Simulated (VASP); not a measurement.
# CsI (Fm-3m) in VASP: G0W0 quasiparticle levels with LDA

Aim: the G0W0 quasiparticle levels of CsI with LDA.

Everything below comes from runs of VASP 6.6.1. Logs are shortened: lines on timing, memory, paths and dates and some standing lists are left out, and cuts for length are marked.

## Step 1: The cell of the first run

It takes space group Fm-3m (No. 225, cubic). The conventional cell has a = 7.786 Å, b = 7.786 Å, c = 7.786 Å, α = 90.00°, β = 90.00°, γ = 90.00°. Within 5.1 Å of Cs (site symmetry m-3m) lie 6 I at 3.89 Å. Within 5.1 Å of I (site symmetry m-3m) lie 6 Cs at 3.89 Å.

## Step 2: G0W0 quasiparticle levels, LDA

Input file POSCAR:

```
CsI
1.0
    0.0000000000      3.8932108155      3.8932108155
    3.8932108155      0.0000000000      3.8932108155
    3.8932108155      3.8932108155      0.0000000000
Cs I
1 1
Direct
    0.0000000000      0.0000000000      0.0000000000
    0.5000000000      0.5000000000      0.5000000000
```

Input file INCAR.step1:

```
  PREC = Accurate
  ENCUT = 500
  EDIFF = 1E-8
  ISMEAR = 0
  SIGMA = 0.01
  LREAL = False
  LASPH = True
  NELM = 80
  ALGO = Normal
  LWAVE = True
  LCHARG = False
  GGA = CA
```

Input file INCAR.step2:

```
  PREC = Accurate
  ENCUT = 500
  EDIFF = 1E-8
  ISMEAR = 0
  SIGMA = 0.01
  LREAL = False
  LASPH = True
  NELM = 1
  ALGO = Exact
  LWAVE = True
  LCHARG = False
  GGA = CA
  NBANDS = 317
  LOPTICS = True
  ISTART = 1
```

Input file INCAR.step3:

```
  PREC = Accurate
  ENCUT = 500
  EDIFF = 1E-8
  ISMEAR = 0
  SIGMA = 0.01
  LREAL = False
  LASPH = True
  ALGO = EVGW0
  LWAVE = False
  LCHARG = False
  GGA = CA
  NELMGW = 1
  NBANDS = 317
  ENCUTGW = 100.0
  NOMEGA = 48
  PRECFOCK = Fast
  ISTART = 1
  NBANDSGW = 16
```

Input file KPOINTS:

```
regular mesh
0
Gamma
  4 4 4
```

Potentials or basis: VASP PAW LDA potentials, release 64 (Cs_sv_GW, I_GW).

Launch:

```
$ cat potpaw_LDA.64/Cs_sv_GW/POTCAR potpaw_LDA.64/I_GW/POTCAR > POTCAR
$ cp INCAR.step1 INCAR
$ mpirun -np 1 vasp_std > vasp.out
$ cp INCAR.step2 INCAR
$ mpirun -np 1 vasp_std > vasp.out
$ cp INCAR.step3 INCAR
$ mpirun -np 1 vasp_std > vasp.out
```

OUTCAR:

```text
PREC = Accurate
   ENCUT = 500
   EDIFF = 1E-8
   ISMEAR = 0
   LREAL = False
   LASPH = True
   GGA = CA
   NELMGW = 1
   ENCUTGW = 100.0
   PRECFOCK = Fast
   ISTART = 1

 ion  position               nearest neighbor table
   1  0.000  0.000  0.000-
   2  0.500  0.500  0.500-

  LATTYP: Found a face centered cubic cell.
 ALAT       =     7.7864216310

  Lattice vectors:

 A1 = (   0.0000000000,   3.8932108155,   3.8932108155)
 A2 = (   3.8932108155,   0.0000000000,   3.8932108155)
 A3 = (   3.8932108155,   3.8932108155,   0.0000000000)

Analysis of symmetry for initial positions (statically):
=====================================================================
 Subroutine PRICEL returns:
 Original cell was already a primitive cell.

 Routine SETGRP: Setting up the symmetry group for a
 face centered cubic supercell.

 Subroutine GETGRP returns: Found 48 space group operations
 (whereof 48 operations were pure point group operations)
 out of a pool of 48 trial point group operations.

The static configuration has the point symmetry O_h .

Analysis of symmetry for dynamics (positions and initial velocities):
=====================================================================
 Subroutine PRICEL returns:
 Original cell was already a primitive cell.

 Routine SETGRP: Setting up the symmetry group for a
 face centered cubic supercell.

 Subroutine GETGRP returns: Found 48 space group operations
 (whereof 48 operations were pure point group operations)
 out of a pool of 48 trial point group operations.

The dynamic configuration has the point symmetry O_h .

 Subroutine INISYM returns: Found 48 space group operations
 (whereof 48 operations are pure point group operations),
 and found     1 'primitive' translations

----------------------------------------------------------------------------------------

                                     Primitive cell

  volume of cell :     118.0195

  direct lattice vectors                    reciprocal lattice vectors
     0.000000000  3.893210815  3.893210815    -0.128428699  0.128428699  0.128428699
     3.893210815  0.000000000  3.893210815     0.128428699 -0.128428699  0.128428699
     3.893210815  3.893210815  0.000000000     0.128428699  0.128428699 -0.128428699

  length of vectors
     5.505831536  5.505831536  5.505831536     0.222445032  0.222445032  0.222445032

  position of ions in fractional coordinates (direct lattice)
     0.000000000  0.000000000  0.000000000
     0.500000000  0.500000000  0.500000000

  ion indices of the primitive-cell ions
   primitive index   ion index
                 1           1
                 2           2

----------------------------------------------------------------------------------------

 KPOINTS: regular mesh

Automatic generation of k-mesh.
 Grid dimensions read from file:
 generate k-points for:    4    4    4

 Generating k-lattice:

  Cartesian coordinates                     Fractional coordinates (reciprocal lattice)
    -0.032107175  0.032107175  0.032107175     0.250000000  0.000000000  0.000000000
     0.032107175 -0.032107175  0.032107175     0.000000000  0.250000000  0.000000000
     0.032107175  0.032107175 -0.032107175     0.000000000  0.000000000  0.250000000

  Length of vectors
     0.055611258  0.055611258  0.055611258

  Shift w.r.t. Gamma in fractional coordinates (k-lattice)
     0.000000000  0.000000000  0.000000000

 Subroutine IBZKPT returns following result:
 ===========================================

 Found      8 irreducible k-points:

 Following reciprocal coordinates:
            Coordinates               Weight
  0.000000  0.000000  0.000000      1.000000
  0.250000  0.000000  0.000000      8.000000
  0.500000  0.000000  0.000000      4.000000
  0.250000  0.250000  0.000000      6.000000
  0.500000  0.250000  0.000000     24.000000
 -0.250000  0.250000  0.000000     12.000000
  0.500000  0.500000  0.000000      3.000000
 -0.250000  0.500000  0.250000      6.000000
   k-points           NKPTS =      8   k-points in BZ     NKDIM =     64   number of bands    NBANDS=    317
   number of dos      NEDOS =    301   number of ions     NIONS =      2
   total plane-waves  NPLWV =  64000
   dimension x,y,z NGX =    40 NGY =   40 NGZ =   40
   dimension x,y,z NGXF=    80 NGYF=   80 NGZF=   80
   ions per type =               1   1
   NGX,Y,Z   is equivalent  to a cutoff of  12.08, 12.08, 12.08 a.u.
   NGXF,Y,Z  is equivalent  to a cutoff of  24.16, 24.16, 24.16 a.u.
 SYSTEM =  unknown system
   PREC   = accura    normal or accurate (medium, high low for compatibility)
   ISTART =      1    job   : 0-new  1-cont  2-samecut
   ICHARG =      0    charge: 1-file 2-atom 10-const
   ISPIN  =      1    spin polarized calculation?
   LNONCOLLINEAR =      F non collinear calculations
   LSORBIT =      F    spin-orbit coupling
   LASPH  =      T    aspherical Exc in radial PAW
   ENCUT  =  500.0 eV  36.75 Ry    6.06 a.u.  10.04 10.04 10.04*2*pi/ulx,y,z
   NELM   =     60;   NELMIN=  2; NELMDL=  0     # of ELM steps
   EDIFF  = 0.1E-07   stopping-criterion for ELM
   LREAL  =      F    real-space projection
   EDIFFG = 0.1E-06   stopping-criterion for IOM
   NSW    =      0    number of steps for IOM
   IBRION =     -1    ionic relax: 0-MD 1-quasi-New 2-CG
   NFREE  =      0    steps in history (QN), initial steepest desc. (CG)
   ISIF   =      0    stress and relaxation
   ISYM   =      3    0-nonsym 1-usesym 2-fastsym
   POTIM  = 0.5000    time-step for ionic-motion
   TEBEG  =    0.0;   TEEND  =   0.0 temperature during run
   PSTRESS=    0.0 pullay stress
   NELECT =      16.0000    total number of electrons
   NUPDOWN=      -1.0000    fix difference up-down
   EMIN   =  10.00;   EMAX   =-10.00  energy-range for DOS
   EFERMI =   0.00;   METHOD = LEGACY
   ISMEAR =     0;   SIGMA  =   0.01  broadening in eV -4-tet -1-fermi 0-gaus
   EFERMI_NEDOS =   21; number of points for ismear=-14 and -15
   IALGO  =     38    algorithm
   IMIX   =      4    mixing-type and parameters
     AMIX     =   0.40;   BMIX     =  1.00
     AMIX_MAG =   1.60;   BMIX_MAG =  1.00
  volume/ion in A,a.u.               =      59.01       398.22
  Fermi-wavevector in a.u.,A,eV,Ry     =   0.841002  1.589263  9.623183  0.707284
  Thomas-Fermi vector in A             =   1.955475
   LORBIT       =      0    0 simple, 1 ext, 2 COOP (PROOUT), +10 PAW based schemes
   GGA     = CA    functional components
   LHFCALC =     T    Hartree Fock is set to
   PRECFOCK=fast      Normal, Fast or Accurate (Low or Medium for compatibility)
   ENCUT4O =  -1.0   cutoff for four orbital integrals eV
   NKREDX  =     1    reduce k-point grid by
   NKREDY  =     1    reduce k-point grid by
   NKREDZ  =     1    reduce k-point grid by
   AEXX    =    1.0000 exact exchange contribution
   HFSCREEN=    0.0000 screening length (either q_TF or 0.3 A-1)
   HFSCREENC=   0.0000 screening length for correlation (either q_TF or 0.3 A-1)
   ENCUTFOCK=  -1.0 apply spherical cutoff to Coloumb kernel
   IVDW    =     0    specifies the selected vdW correction
   LEPSILON=     F    determine dielectric tensor
   LRPA    =     F    only Hartree local field effects (RPA)
   LRPAFORCE           =     F    calculate RPA forces
   ENCUTGW             = 100.0    cutoff for response function in eV
   ENCUTGWSOFT         =  80.0    soft cutoff for Coulomb kernel in GW response function in eV
   ENCUTLF             =  -1.0    cutoff for local field effects
   NELMGW              =     1    number of iterations in solving QP/BSE equation
   NELMHF              =     1    number of iterations in the inner HF iteration
   NKREDLFX            =     1    NKREDLFY  =   1   NKREDLFZ  =   1
 non-spin polarized calculation
 Gauss-broadening in eV      SIGMA  =   0.01
  energy-cutoff  :      500.00
  volume of cell :      118.02
 maximum number of plane-waves:      3028
  NGX = 24; NGY = 24; NGZ = 24
   NGX = 21   NGY = 21   NGZ = 21
 maximum number of plane-waves:       290
 NGX is ok and might be reduce to    18

 QP shifts <psi_nk| G(iteration)W_0 |psi_nk>: iteration 1
 for sc-GW calculations column KS-energies equals QP-energies in previous step
 and V_xc(KS)=  KS-energies - (<T + V_ion + V_H > + <T+V_H+V_ion>^1  + <V_x>^1)

 k-point   1 :       0.0000    0.0000    0.0000
  band No.  KS-energies  QP-energies   sigma(KS)   V_xc(KS)     V^pw_x(r,r')   Z            occupation Imag(sigma)

      1     -20.2107     -20.9331     -15.5986     -14.4764     -22.7875       0.6437       2.0000       1.1849
      2     -10.5925     -11.4904     -13.7552     -12.4096     -18.9697       0.6673       2.0000       1.1212
      3      -7.0107      -8.8393     -15.2552     -12.9439     -17.3321       0.7912       2.0000       0.1098
      4      -7.0107      -8.8393     -15.2552     -12.9439     -17.3321       0.7912       2.0000       0.1098
      5      -7.0107      -8.8393     -15.2552     -12.9439     -17.3321       0.7912       2.0000       0.1098
      6      -0.3358      -1.7185     -12.7838     -11.0179     -13.9734       0.7830       2.0000       0.0760
[... 8 lines left out ...]
     15       8.0044       8.6182      -4.0327      -4.7983      -0.7909       0.8016       0.0000      -0.1513
     16      12.3837      13.5619      -5.8172      -7.2939      -1.8609       0.7979       0.0000      -0.3167

 k-point   2 :       0.2500    0.0000    0.0000
  band No.  KS-energies  QP-energies   sigma(KS)   V_xc(KS)     V^pw_x(r,r')   Z            occupation Imag(sigma)

      1     -20.2066     -20.9297     -15.6047     -14.4833     -22.7914       0.6449       2.0000       1.1817
      2     -10.6121     -11.5060     -13.7483     -12.3881     -18.9504       0.6572       2.0000       1.1040
      3      -7.0128      -8.8374     -15.2473     -12.9384     -17.3187       0.7902       2.0000       0.1068
      4      -7.0128      -8.8374     -15.2473     -12.9384     -17.3187       0.7902       2.0000       0.1068
      5      -6.9923      -8.7971     -15.2333     -12.9510     -17.3081       0.7908       2.0000       0.1103
      6      -0.8107      -2.2067     -12.0574     -10.2643     -13.2784       0.7786       2.0000       0.0790
[... 8 lines left out ...]
     15       9.2536      10.3646      -5.7397      -7.1293      -2.2540       0.7995       0.0000      -0.1674
     16       9.7920      10.6623      -5.0620      -6.1415      -1.5549       0.8062       0.0000      -0.2155

 k-point   3 :       0.5000    0.0000    0.0000
  band No.  KS-energies  QP-energies   sigma(KS)   V_xc(KS)     V^pw_x(r,r')   Z            occupation Imag(sigma)

      1     -20.2025     -20.9275     -15.6108     -14.4903     -22.7953       0.6470       2.0000       1.1786
      2     -10.6314     -11.5269     -13.7415     -12.3670     -18.9311       0.6515       2.0000       1.0870
      3      -7.0148      -8.8353     -15.2399     -12.9332     -17.3055       0.7892       2.0000       0.1036
      4      -7.0148      -8.8353     -15.2399     -12.9332     -17.3055       0.7892       2.0000       0.1036
      5      -6.9741      -8.7570     -15.2114     -12.9577     -17.2839       0.7912       2.0000       0.1106
      6      -1.1690      -2.6059     -11.7172      -9.8652     -13.0204       0.7759       2.0000       0.0858
[... 8 lines left out ...]
     15       8.2835       9.5549      -6.5881      -8.1834      -3.0269       0.7970       0.0000      -0.1303
     16       8.4068       9.9174      -7.8350      -9.7615      -4.2879       0.7841       0.0000      -0.1264

 k-point   4 :       0.2500    0.2500    0.0000
  band No.  KS-energies  QP-energies   sigma(KS)   V_xc(KS)     V^pw_x(r,r')   Z            occupation Imag(sigma)

      1     -20.2054     -20.9295     -15.6068     -14.4854     -22.7926       0.6458       2.0000       1.1816
      2     -10.5979     -11.4936     -13.7604     -12.4058     -18.9614       0.6612       2.0000       1.1056
      3      -7.0460      -8.8706     -15.1981     -12.8807     -17.2856       0.7874       2.0000       0.1142
      4      -7.0460      -8.8706     -15.1981     -12.8807     -17.2856       0.7874       2.0000       0.1142
      5      -7.0110      -8.8209     -15.2095     -12.9185     -17.2814       0.7901       2.0000       0.1074
      6      -0.8606      -2.2728     -12.1320     -10.3138     -13.3939       0.7767       2.0000       0.0813
[... 8 lines left out ...]
     15       9.1618      10.4694      -7.0647      -8.7299      -3.4624       0.7852       0.0000      -0.1371
     16       9.8003      11.0200      -6.4856      -8.0190      -2.9576       0.7954       0.0000      -0.1538
[... 24 lines left out ...]
      1     -20.2026     -20.9273     -15.6109     -14.4901     -22.7952       0.6466       2.0000       1.1795
      2     -10.6107     -11.5088     -13.7565     -12.3922     -18.9490       0.6584       2.0000       1.0941
      3      -7.0904      -8.9182     -15.1212     -12.7962     -17.2220       0.7861       2.0000       0.1202
      4      -7.0155      -8.8352     -15.2387     -12.9314     -17.3051       0.7887       2.0000       0.1037
      5      -6.9882      -8.7856     -15.2192     -12.9477     -17.2907       0.7912       2.0000       0.1086
      6      -1.0003      -2.4239     -11.9435     -10.1091     -13.2237       0.7761       2.0000       0.0833
[... 8 lines left out ...]
     15       8.2150       9.5574      -7.1086      -8.8019      -3.6003       0.7927       0.0000      -0.1260
     16       9.1415      10.3942      -7.1050      -8.6900      -3.5908       0.7904       0.0000      -0.1263

 k-point   7 :       0.5000    0.5000    0.0000
  band No.  KS-energies  QP-energies   sigma(KS)   V_xc(KS)     V^pw_x(r,r')   Z            occupation Imag(sigma)

      1     -20.2002     -20.9298     -15.6152     -14.4940     -22.7976       0.6508       2.0000       1.1802
      2     -10.5603     -11.4557     -13.7962     -12.4562     -18.9912       0.6681       2.0000       1.1056
      3      -7.1884      -9.0275     -14.9555     -12.6108     -17.0871       0.7843       2.0000       0.1336
      4      -7.0818      -8.9090     -15.1417     -12.8171     -17.2406       0.7860       2.0000       0.1188
      5      -7.0818      -8.9090     -15.1417     -12.8171     -17.2406       0.7860       2.0000       0.1188
      6      -0.6438      -2.0544     -12.5247     -10.7155     -13.7828       0.7797       2.0000       0.0775
[... 8 lines left out ...]
     15       7.9089       9.3560      -6.8584      -8.6608      -3.4628       0.8029       0.0000      -0.1148
     16       9.6785      10.6261      -5.7849      -6.9859      -2.1037       0.7891       0.0000      -0.2259

 k-point   8 :      -0.2500    0.5000    0.2500
  band No.  KS-energies  QP-energies   sigma(KS)   V_xc(KS)     V^pw_x(r,r')   Z            occupation Imag(sigma)

      1     -20.2001     -20.9304     -15.6151     -14.4943     -22.7977       0.6516       2.0000       1.1793
      2     -10.5814     -11.4819     -13.7821     -12.4304     -18.9731       0.6662       2.0000       1.0978
      3      -7.1352      -8.9669     -15.0465     -12.7126     -17.1614       0.7848       2.0000       0.1262
      4      -7.1352      -8.9669     -15.0465     -12.7126     -17.1614       0.7848       2.0000       0.1262
      5      -6.9940      -8.8037     -15.2458     -12.9572     -17.3138       0.7907       2.0000       0.1054
      6      -0.7826      -2.1935     -12.2757     -10.4573     -13.5336       0.7759       2.0000       0.0812
[... 8 lines left out ...]
     15       8.4802       9.6011      -6.6039      -8.0038      -3.2550       0.8007       0.0000      -0.1167
     16       8.9449       9.9577      -6.0038      -7.2901      -2.4506       0.7874       0.0000      -0.1785
```

It took 15 min on 1 thread of AMD EPYC 9R45 (Zen 5), shared host; peak memory 1.9 GiB.

What came out:

- Quasiparticle gap: 5.84 eV
- Least direct quasiparticle gap: 5.84 eV
- Band gap of the starting levels on the mesh: 3.57 eV
- Least direct gap of the starting levels on the mesh: 3.57 eV

Caveat: bands, screening cutoff and mesh are small and nothing is extrapolated, so the quasiparticle values aren't converged; spin-orbit coupling is left out, which moves the levels of the heavy elements.
